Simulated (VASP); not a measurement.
# Li3Pr (Fm-3m) in VASP: further runs, part 3 of 3

VASP 6.6.1. Earlier steps stand in the parts before.

**7. Single point, PBE, collinear spin, ferromagnetic start**

This run uses another cell than the first one, of 26.38 Å³/atom.

File INCAR:

```
PREC = Accurate ; ENCUT = 520
EDIFF = 1E-6 ; ISMEAR = -1
SIGMA = 0.05 ; LREAL = False
LASPH = True ; NELM = 150
ALGO = Fast ; ISIF = 2
LWAVE = False ; LCHARG = True
ISPIN = 2 ; MAGMOM = 2 0 0 0
LORBIT = 11 ; LMAXMIX = 6
GGA = PE ; LELF = True
LVHAR = True ; NBANDS = 23
```

File KPOINTS:

```
Automatic mesh
0
Gamma
  6 6 6
```

File POSCAR:

```
Li3Pr
1.0
    0.0000000000      3.7507660816      3.7507660816
    3.7507660816      0.0000000000      3.7507660816
    3.7507660816      3.7507660816      0.0000000000
Pr Li
1 3
Direct
    0.0000000000      0.0000000000      0.0000000000
    0.5000000000      0.5000000000      0.5000000000
    0.7500000000      0.7500000000      0.7500000000
    0.2500000000      0.2500000000      0.2500000000
```

Potentials or basis: VASP PAW PBE potentials, release 64 (Pr, Li_sv).

Launch:

```
$ cat potpaw_PBE.64/Pr/POTCAR potpaw_PBE.64/Li_sv/POTCAR > POTCAR
$ mpirun -np 1 vasp_std > vasp.out
```

OUTCAR:

```text
PREC = Accurate
   ENCUT = 520
   EDIFF = 1E-6
   ISMEAR = -1
   LREAL = False
   LASPH = True
   NELM = 150
   ISIF = 2
   ISPIN = 2
   LORBIT = 11
   GGA = PE

 ion  position               nearest neighbor table
   1  0.000  0.000  0.000-
   2  0.500  0.500  0.500-
   3  0.750  0.750  0.750-
   4  0.250  0.250  0.250-

  LATTYP: Found a face centered cubic cell.
 ALAT       =     7.5015321632

  Lattice vectors:

 A1 = (   0.0000000000,   3.7507660816,   3.7507660816)
 A2 = (   3.7507660816,   0.0000000000,   3.7507660816)
 A3 = (   3.7507660816,   3.7507660816,   0.0000000000)

Analysis of symmetry for initial positions (statically):
=====================================================================
 Subroutine PRICEL returns:
 Original cell was already a primitive cell.

 Routine SETGRP: Setting up the symmetry group for a
 face centered cubic supercell.

 Subroutine GETGRP returns: Found 48 space group operations
 (whereof 48 operations were pure point group operations)
 out of a pool of 48 trial point group operations.

The static configuration has the point symmetry O_h .

Analysis of symmetry for dynamics (positions and initial velocities):
=====================================================================
 Subroutine PRICEL returns:
 Original cell was already a primitive cell.

 Routine SETGRP: Setting up the symmetry group for a
 face centered cubic supercell.

 Subroutine GETGRP returns: Found 48 space group operations
 (whereof 48 operations were pure point group operations)
 out of a pool of 48 trial point group operations.

The dynamic configuration has the point symmetry O_h .

Analysis of structural, dynamic, and magnetic symmetry:
=====================================================================
[... 151 lines left out ...]
  energy without entropy =      -10.42037790  energy(sigma->0) =      -10.45509700

 E-fermi :   2.0583     XC(G=0):  -7.7937

 val. band max:        2.0541591723   @ k =   0.5000   0.3333   0.0000
 cond. band min:       2.0992303001   @ k =   0.1667   0.0000   0.0000
 fundamental gap:      0.0450711278
 Fermi energy:         2.0582860313

 spin component 1

 k-point     1 :       0.0000    0.0000    0.0000
  band No.  band energies     occupation
      1     -44.2746      1.00000
      2     -44.2730      1.00000
      3     -44.0122      1.00000
      4     -34.1339      1.00000
      5     -16.2189      1.00000
      6     -16.2189      1.00000
[... 405 lines left out ...]
     22       4.0144      0.00000
     23       5.1650      0.00000
 Fermi energy:         2.0582860313

 spin component 2

 k-point     1 :       0.0000    0.0000    0.0000
  band No.  band energies     occupation
      1     -44.2278      1.00000
      2     -44.2262      1.00000
      3     -44.0036      1.00000
      4     -32.9258      1.00000
      5     -15.2430      1.00000
      6     -15.2430      1.00000
[... 405 lines left out ...]
     22       4.7460      0.00000
     23       5.7426      0.00000

------------------------ aborting loop because EDIFF is reached ----------------------------------------

  FORCE on cell =-STRESS in cart. coord.  units (eV):
  Direction    XX          YY          ZZ          XY          YZ          ZX
  --------------------------------------------------------------------------------------
  -------------------------------------------------------------------------------------
  Total       -0.1874760     -0.1874760     -0.1874760     -0.0000000      0.0000000     -0.0000000
  in kB       -2.8462059     -2.8462059     -2.8462059     -0.0000000      0.0000000     -0.0000000
  external PRESSURE =      -2.8462059 kB  Pullay stress =       0.0000000 kB

 VOLUME and BASIS-vectors are now :
 -----------------------------------------------------------------------------
  energy-cutoff  :      520.00
  volume of cell :      105.53
      direct lattice vectors                 reciprocal lattice vectors
     0.000000000  3.750766082  3.750766082    -0.133306100  0.133306100  0.133306100
     3.750766082  0.000000000  3.750766082     0.133306100 -0.133306100  0.133306100
     3.750766082  3.750766082  0.000000000     0.133306100  0.133306100 -0.133306100

 POSITION                                       TOTAL-FORCE (eV/Angst)
 -----------------------------------------------------------------------------------
      0.00000      0.00000      0.00000         0.000000     -0.000000      0.000000
      3.75077      3.75077      3.75077         0.000000     -0.000000      0.000000
      5.62615      5.62615      5.62615         0.000000      0.000000     -0.000000
      1.87538      1.87538      1.87538        -0.000000     -0.000000     -0.000000
 -----------------------------------------------------------------------------------
    total drift:                               -0.000000      0.000000      0.000000

  FREE ENERGIE OF THE ION-ELECTRON SYSTEM (eV)
  ---------------------------------------------------
  free  energy   TOTEN  =       -10.4898161098 eV

  energy  without entropy=      -10.4203778974  energy(sigma->0) =      -10.45509700

 total charge

# of ion       s       p       d       f       tot
--------------------------------------------------
    1        1.979   5.333   0.418   2.292  10.023
    2        2.031   0.038   0.000   0.000   2.069
    3        2.042   0.043   0.000   0.000   2.084
    4        2.042   0.043   0.000   0.000   2.084
--------------------------------------------------
tot          8.094   5.456   0.418   2.292  16.260

 magnetization (x)

# of ion       s       p       d       f       tot
--------------------------------------------------
    1       -0.016  -0.035   0.209   2.283   2.442
    2       -0.002   0.008   0.000   0.000   0.006
    3        0.007   0.014   0.000   0.000   0.021
    4        0.007   0.014   0.000   0.000   0.021
--------------------------------------------------
tot         -0.003   0.001   0.209   2.283   2.490
```

Wall time 11 min (1 thread of Intel Xeon Platinum 8259CL at 2.50GHz (Skylake/Cascade Lake), shared host); peak memory 0.32 GiB.

What came out:

| Quantity | Value |
| --- | --- |
| Free energy | -10.4898 eV |
| Net moment | 3.65 μB per cell |
| Site moments | Pr +2.44; Li +0.01, +0.02 (each value once) μB |
| Valence electrons inside the program's atomic spheres | Pr 10.02; Li 2.07, 2.08 (each value once) |

Levels at points of the mesh, in eV from the Fermi level:
Spin up:
```
           k point  band 9  band 10  band 11  band 12  band 13  band 14  band 15  band 16  band 17  band 18
(0.00, 0.00, 0.00)   -0.14    -0.14    -0.14    -0.06    -0.06    -0.06     0.54     0.54     0.54     0.84
(0.50, 0.00, 0.00)   -1.32    -0.16    -0.16    -0.14    -0.14    -0.06     0.57     0.63     0.63     0.89
(0.50, 0.50, 0.00)   -0.73    -0.44    -0.22    -0.22    -0.12     0.62     0.62     0.66     0.85     0.85
```
Spin down:
```
           k point  band 6  band 7  band 8  band 9  band 10  band 11  band 12  band 13
(0.00, 0.00, 0.00)  -17.30  -17.30   -3.12    0.50     0.50     0.50     1.57     1.57
(0.50, 0.00, 0.00)  -17.31  -17.31   -1.67   -0.91     0.36     0.36     1.63     1.72
(0.50, 0.50, 0.00)  -17.32  -17.32   -1.41   -0.25     0.19     0.97     0.97     1.74
```

Caveat: the cutoff is under 1.25 times the usual one of these potentials, so pressure, stress and relaxed cells hold a basis-set (Pulay) error; the magnetic or orbital state may not be the lowest; spin-orbit coupling is left out, which moves the levels of the heavy elements; semilocal functionals describe open f shells poorly, which spoils levels, moments and volumes. The state reached can hang on the start; a lower one may exist.

**8. Summary**

| cell | gap on the mesh (eV) | moment (μB) |
| --- | --- | --- |
| a = 5.096 Å, angles 60.0°, 4 atoms | none | 4.08 |
| a = 5.167 Å, angles 60.0°, 4 atoms | none | 3.96 |
| a = 5.202 Å, angles 60.0°, 4 atoms | none | 3.90 |
| a = 5.237 Å, angles 60.0°, 4 atoms | none | 3.83 |
| a = 5.271 Å, angles 60.0°, 4 atoms | none | 3.74 |
| a = 5.304 Å, angles 60.0°, 4 atoms | none | 3.65 |

Alike in all rows: task single point; level PBE; potentials or basis VASP PAW PBE potentials, release 64 (Pr, Li_sv); spin collinear, ferromagnetic start; k mesh 6 × 6 × 6; cutoff (eV) 520; smearing fermi-dirac 0.05 eV.

Caveats: the cutoff is under 1.25 times the usual one of these potentials, so pressure, stress and relaxed cells hold a basis-set (Pulay) error; the magnetic or orbital state may not be the lowest; spin-orbit coupling is left out, which moves the levels of the heavy elements; semilocal functionals describe open f shells poorly, which spoils levels, moments and volumes.

Absolute energies hang on the potentials; compare differences alone.

The gap in the log of VASP goes by the Fermi energy; the results here count the filled bands.